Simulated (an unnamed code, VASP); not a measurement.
**MnS in VASP and in the unnamed code**

Contents of POSCAR:

```
MnS
1.0
    0.0000000000      3.0800000000      2.8000000000
    2.8000000000      0.0000000000      2.8000000000
    2.8000000000      3.0800000000      0.0000000000
Mn S
1 1
Direct
    0.0000000000      0.0000000000      0.0000000000
    0.7500000000      0.7500000000      0.7500000000
```

File INCAR.step1:

```
SYSTEM = MnS
  PREC = Accurate
  ENCUT = 520
  ISMEAR = 0
  SIGMA = 0.05
  LREAL = .False.
  LASPH = .True.
  NELM = 150
  ISPIN = 2
  MAGMOM = 4.73 0.12
  LMAXMIX = 4
  NBANDS = 20
  GGA = PE
  ALGO = Normal
  EDIFF = 1E-4
  LWAVE = .True.
  LCHARG = .False.
```

Contents of INCAR.step2:

```
SYSTEM = MnS
  PREC = Accurate
  ENCUT = 520
  EDIFF = 1E-7
  ISMEAR = 0
  SIGMA = 0.05
  LREAL = .False.
  LASPH = .True.
  NELM = 150
  ALGO = Normal
  ISIF = 2
  LWAVE = .False.
  LCHARG = .False.
  ISPIN = 2
  MAGMOM = 4.73 0.12
  LORBIT = 11
  LMAXMIX = 4
  METAGGA = R2SCAN
  LMIXTAU = .True.
  NBANDS = 20
  ISTART = 1
```

The input KPOINTS:

```
Automatic mesh
0
Gamma
  10 10 10
  0 0 0
```

Input for the unnamed code:

```yaml
crystal:
  lattice:
    - [0.0, 3.08, 2.8]
    - [2.8, 0.0, 2.8]
    - [2.8, 3.08, 0.0]
  atoms:
    - { symbol: Mn, position: [0.0, 0.0, 0.0], spin: 4.73 }
    - { symbol: S, position: [0.75, 0.75, 0.75], spin: 0.12 }
basis:
  ecutwfc: 500
kpoints:
  mp_grid: { grid: [10, 10, 10] }
hamiltonian:
  xc: r2scan
scf:
  occupations: { method: gaussian, width: 0.05 }
output:
  forces: true
  stress: true
  eigenvalues: true
  populations: true
magnetization:
  spin_polarized: true
```

Change from the starting cell: strain +0.1000 x Voigt [0, 1, 0, 0, 0, 0], atoms carried along.

Alike in both runs: task single point; functional r2SCAN; k mesh 10 × 10 × 10; occupations gaussian, width 0.05 eV; collinear spin.

```csv
,VASP,unnamed code
version,VASP 6.6.1,unnamed code
potentials or method,"VASP PAW PBE potentials, release 64 (Mn_pv, S)","scalar-relativistic, plane waves, PAW"
plane-wave cutoff (eV),520,500
valence electrons in the cell,19,21
```

VASP gave:

| Quantity | Value |
| --- | --- |
| gap on the k mesh at the Fermi level (eV) | 0.99 |
| least direct gap on the mesh (eV) | 1.11 |
| pressure (GPa) | -4.2 |
| traceless stress, the component that is largest in VASP (GPa) | -1.91 |
| net moment per atom (μB) | 2.50 |
| size of the moment on the site where the two differ most (μB) | 4.51 |

Q: Which values does the unnamed code return?

A: gap on the k mesh at the Fermi level (eV): 0.99; least direct gap on the mesh (eV): 1.10; pressure (GPa): -4.2; traceless stress, the component that is largest in VASP (GPa): -1.90; net moment per atom (μB): 2.50; size of the moment on the site where the two differ most (μB): 4.40.

VASP's potentials were made for PBE, not for r2SCAN. Site moments also hang on the region over which each program counts them. The functional is the same, so the differences come from potentials, cutoffs and numerics. VASP's potentials hold 19 valence electrons a cell and the unnamed code's 21, so a difference there can come from the potentials and not from the codes. The unnamed code's warnings: stability check not made.

Cost of the runs:

|  | VASP | unnamed code |
| --- | --- | --- |
| wall time | not given | 62 s |
| run on | 1 core | 1 thread |
| processor | Intel Xeon 6975P-C (Granite Rapids) | Arm Neoverse V1 |
| launch command | `mpirun -np 1 vasp_std > vasp.out` | `dft run input.yaml --threads 1 --pin off --max-ram 2560MiB --backend cpu --events-out ev --progress --plain --runs-dir out` |

Each run was timed once on a host shared with other jobs, which can slow it. A time includes anything else that the run computed. The unnamed code was a development build. These times show the scale of the cost.
